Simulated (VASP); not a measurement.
# Ir12S in VASP: single point with PBE+D3(BJ)

Aim: the single point of Ir12S with PBE+D3(BJ).

Everything below comes from runs of VASP 6.6.1. Logs are shortened: lines on timing, memory, paths and dates and some standing lists are left out, and cuts for length are marked.

## (1) The cell of the first run

The cell holds a slab with vacuum, 13 atoms: a = 5.431 Å, b = 5.431 Å, c = 21.001 Å, α = 90.00°, β = 90.00°, γ = 90.00°.

## (2) Single point, PBE+D3(BJ)

File INCAR:

```
SYSTEM = Ir12S
  PREC = Accurate
  ENCUT = 520
  EDIFF = 1E-7
  ISMEAR = 0
  SIGMA = 0.1
  LREAL = .FALSE.
  LASPH = .TRUE.
  NELM = 80
  ALGO = Normal
  ISIF = 2
  LWAVE = .FALSE.
  LCHARG = .TRUE.
  LDIPOL = .TRUE.
  IDIPOL = 3
  DIPOL = 0.5 0.5 0.295
  GGA = PE
  IVDW = 12
  LELF = .TRUE.
  LVHAR = .TRUE.
  LVACPOTAV = .TRUE.
  NBANDS = 69
```

File KPOINTS:

```
Automatic mesh
0
G
  5 5 1
  0 0 0
```

File POSCAR:

```
Ir12S
1.0
    5.4309029918      0.0000000000      0.0000000000
    0.0000000000      5.4309029918      0.0000000000
    0.0000000000      0.0000000000     21.0013955423
Ir S
12 1
Direct
    0.2500000000      0.2500000000      0.1904635333
    0.2500000000      0.7500000000      0.1904635333
    0.7500000000      0.2500000000      0.1904635333
    0.7500000000      0.7500000000      0.1904635333
    0.0000000000      0.0000000000      0.2785823619
    0.0000000000      0.5000000000      0.2785823619
    0.5000000000      0.0000000000      0.2785823619
    0.5000000000      0.5000000000      0.2785823619
    0.2500000000      0.2500000000      0.3667087517
    0.2500000000      0.7500000000      0.3667087517
    0.7500000000      0.2500000000      0.3667087517
    0.7500000000      0.7500000000      0.3667087517
    0.4166666667      0.4166666667      0.4857484600
```

Potentials or basis: VASP PAW PBE potentials, release 64 (Ir, S).

Command:

```console
$ cat potpaw_PBE.64/Ir/POTCAR potpaw_PBE.64/S/POTCAR > POTCAR
$ mpirun -np 1 vasp_std > vasp.out
```

OUTCAR:

```text
SYSTEM = Ir12S
   PREC = Accurate
   ENCUT = 520
   EDIFF = 1E-7
   ISMEAR = 0
   LREAL = .FALSE.
   LASPH = .TRUE.
   NELM = 80
   ISIF = 2
   GGA = PE
   IVDW = 12
 IVDW          = 12

 ion  position               nearest neighbor table
   1  0.250  0.250  0.190-   5 2.67   6 2.67   7 2.67   8 2.67   2 2.72   3 2.72   2 2.72   3 2.72

   2  0.250  0.750  0.190-   5 2.67   6 2.67   7 2.67   8 2.67   1 2.72   4 2.72   1 2.72   4 2.72

   3  0.750  0.250  0.190-   5 2.67   6 2.67   7 2.67   8 2.67   1 2.72   4 2.72   4 2.72   1 2.72
[... 15 lines left out ...]
  11  0.750  0.250  0.367-   5 2.67   6 2.67   7 2.67   8 2.67   9 2.72  12 2.72  12 2.72   9 2.72

  12  0.750  0.750  0.367-   5 2.67   6 2.67   7 2.67   8 2.67  10 2.72  11 2.72  11 2.72  10 2.72

  13  0.417  0.417  0.486-   9 2.81

  LATTYP: Found a simple tetragonal cell.
 ALAT       =     5.4309029918
 C/A-ratio  =     3.8670172481

  Lattice vectors:

 A1 = (   5.4309029918,   0.0000000000,   0.0000000000)
 A2 = (   0.0000000000,   5.4309029918,   0.0000000000)
 A3 = (   0.0000000000,   0.0000000000,  21.0013955423)

Analysis of symmetry for initial positions (statically):
=====================================================================
 Subroutine PRICEL returns:
 Original cell was already a primitive cell.

 Routine SETGRP: Setting up the symmetry group for a
 simple tetragonal supercell.

 Subroutine GETGRP returns: Found  2 space group operations
 (whereof  2 operations were pure point group operations)
 out of a pool of 16 trial point group operations.

The static configuration has the point symmetry C_1h.

Analysis of symmetry for dynamics (positions and initial velocities):
=====================================================================
 Subroutine PRICEL returns:
 Original cell was already a primitive cell.

 Routine SETGRP: Setting up the symmetry group for a
 simple tetragonal supercell.

 Subroutine GETGRP returns: Found  2 space group operations
 (whereof  2 operations were pure point group operations)
 out of a pool of 16 trial point group operations.

The dynamic configuration has the point symmetry C_1h.

 Subroutine INISYM returns: Found  2 space group operations
 (whereof  2 operations are pure point group operations),
 and found     1 'primitive' translations

[... 114 lines left out ...]
   EFERMI =   0.00;   METHOD = LEGACY
   ISMEAR =     0;   SIGMA  =   0.10  broadening in eV -4-tet -1-fermi 0-gaus
   EFERMI_NEDOS =   21; number of points for ismear=-14 and -15
   IALGO  =     38    algorithm
   IMIX   =      4    mixing-type and parameters
     AMIX     =   0.40;   BMIX     =  1.00
     AMIX_MAG =   1.60;   BMIX_MAG =  1.00
  volume/ion in A,a.u.               =      47.65       321.55
  Fermi-wavevector in a.u.,A,eV,Ry     =   0.931206  1.759724 11.798215  0.867144
  Thomas-Fermi vector in A             =   2.057675
   LORBIT       =      0    0 simple, 1 ext, 2 COOP (PROOUT), +10 PAW based schemes
   GGA     = PE    functional components
   LHFCALC =     F    Hartree Fock is set to
   AEXX    =    0.0000 exact exchange contribution
   IVDW    =    12    specifies the selected vdW correction
   LEPSILON=     F    determine dielectric tensor
   LRPA    =     F    only Hartree local field effects (RPA)
 non-spin polarized calculation
 Gauss-broadening in eV      SIGMA  =   0.10
  energy-cutoff  :      520.00
  volume of cell :      619.43
 maximum number of plane-waves:     16712
   NGX = 21   NGY = 21   NGZ = 79

 dipolmoment           0.000000      0.000000     -0.053309 electrons x Angstroem

 number of electron     113.9999983 magnetization

 dipolmoment           0.000000      0.000000      0.132622 electrons x Angstroem

 Free energy of the ion-electron system (eV)
  ---------------------------------------------------
  ext. energy  EPLUGINS =         0.00000000
  ---------------------------------------------------
  free energy    TOTEN  =       -99.74790440 eV

  energy without entropy =      -99.69099248  energy(sigma->0) =      -99.71944844

 E-fermi :  -1.0090     XC(G=0):  -5.1881

 val. band max:       -1.0636316978   @ k =   0.2000   0.2000   0.0000
 cond. band min:      -0.9800126371   @ k =   0.2000   0.2000   0.0000
 fundamental gap:      0.0836190607
 Fermi energy:        -1.0090223669

 k-point     1 :       0.0000    0.0000    0.0000
  band No.  band energies     occupation
      1     -12.2324      2.00000
      2     -10.8902      2.00000
      3      -8.4228      2.00000
      4      -8.4218      2.00000
      5      -8.3641      2.00000
      6      -8.2020      2.00000
[... 637 lines left out ...]
     68      -0.0278      0.00000
     69       0.1615      0.00000

------------------------ aborting loop because EDIFF is reached ----------------------------------------

 Edisp (eV)   -5.72303

 E8    (eV) :    -2.7784

  FORCE on cell =-STRESS in cart. coord.  units (eV):
  Direction    XX          YY          ZZ          XY          YZ          ZX
  --------------------------------------------------------------------------------------
  -------------------------------------------------------------------------------------
  Total     -11.66962   -11.66962    -9.08773     0.12833    -0.11551    -0.11551
  in kB     -30.18387   -30.18387   -23.50572     0.33194    -0.29878    -0.29878
  external pressure =      -27.96 kB  Pullay stress =        0.00 kB

 VOLUME and BASIS-vectors are now :
 -----------------------------------------------------------------------------
  energy-cutoff  :      520.00
  volume of cell :      619.43
      direct lattice vectors                 reciprocal lattice vectors
     5.430902992  0.000000000  0.000000000     0.184131442  0.000000000  0.000000000
     0.000000000  5.430902992  0.000000000     0.000000000  0.184131442  0.000000000
     0.000000000  0.000000000 21.001395542     0.000000000  0.000000000  0.047615883

 POSITION                                       TOTAL-FORCE (eV/Angst)
 -----------------------------------------------------------------------------------
      1.35773      1.35773      4.00000        -0.053706     -0.053706      0.016484
      1.35773      4.07318      4.00000        -0.028304      0.023310     -0.092563
      4.07318      1.35773      4.00000         0.023310     -0.028304     -0.092563
      4.07318      4.07318      4.00000        -0.046588     -0.046588     -0.188765
      0.00000      0.00000      5.85062         0.057662      0.057662      0.604210
      0.00000      2.71545      5.85062         0.130027     -0.036334      0.071739
      2.71545      0.00000      5.85062        -0.036334      0.130027      0.071739
      2.71545      2.71545      5.85062        -0.060877     -0.060877     -0.338576
      1.35773      1.35773      7.70140         0.347956      0.347956      1.884059
      1.35773      4.07318      7.70140         0.049432     -0.270170      0.807000
      4.07318      1.35773      7.70140        -0.270170      0.049432      0.807000
      4.07318      4.07318      7.70140         0.022462      0.022462      0.252326
      2.26288      2.26288     10.20140        -0.134870     -0.134870     -3.802091
 -----------------------------------------------------------------------------------
    total drift:                                0.000140      0.000140     -0.000356

  FREE ENERGIE OF THE ION-ELECTRON SYSTEM (eV)
  ---------------------------------------------------
  free  energy   TOTEN  =      -105.4709310474 eV

  energy  without entropy=     -105.4140191263  energy(sigma->0) =     -105.44247509

 vacuum level on the upper side and lower side of the slab         5.078         4.265
```

OSZICAR:

```text
N       E                     dE             d eps       ncg     rms          rms(c)
DAV:   1     0.107259370905E+04    0.10726E+04   -0.44386E+04  1242   0.138E+03
DAV:   2     0.312732127256E+02   -0.10413E+04   -0.96249E+03  1280   0.412E+02
DAV:   3    -0.970620031176E+02   -0.12834E+03   -0.11962E+03  1636   0.127E+02
DAV:   4    -0.106892286356E+03   -0.98303E+01   -0.92036E+01  1740   0.345E+01
[... 30 lines left out ...]
DAV:  35    -0.997479030957E+02   -0.39998E-06   -0.14710E-08   701   0.528E-04    0.607E-04
DAV:  36    -0.997479036532E+02   -0.55751E-06   -0.13006E-08   730   0.380E-04    0.515E-04
DAV:  37    -0.997479040997E+02   -0.44646E-06   -0.14886E-08   740   0.423E-04    0.258E-04
DAV:  38    -0.997479043036E+02   -0.20398E-06   -0.66798E-09   701   0.292E-04    0.210E-04
DAV:  39    -0.997479044017E+02   -0.98039E-07   -0.31345E-09   696   0.241E-04
   1 F= -.10547093E+03 E0= -.10544248E+03  d E =-.569119E-01
```

Run time: 19 min. Hardware: 1 thread of Intel Xeon 6975P-C (Granite Rapids), shared host; peak memory 0.67 GiB.

What came out:

```
Free energy                : -105.4709 eV
Largest force              : 3.807 eV/Å
Band gap on the k mesh     : zero (bands 57 and 58 overlap by 1.15 eV)
Dispersion energy per atom : -0.440 eV
```

Forces in eV/Å, atoms in the order of the input:
```
Ir  -0.054 -0.054  0.016
Ir  -0.028  0.023 -0.093
Ir   0.023 -0.028 -0.093
Ir  -0.047 -0.047 -0.189
Ir   0.058  0.058  0.604
Ir   0.130 -0.036  0.072
Ir  -0.036  0.130  0.072
Ir  -0.061 -0.061 -0.339
Ir   0.348  0.348  1.884
Ir   0.049 -0.270  0.807
Ir  -0.270  0.049  0.807
Ir   0.022  0.022  0.252
S   -0.135 -0.135 -3.802
```

Caveat: spin-orbit coupling is left out, which moves the levels of the heavy elements.

The gap in the log of VASP goes by the Fermi energy; the results here count the filled bands.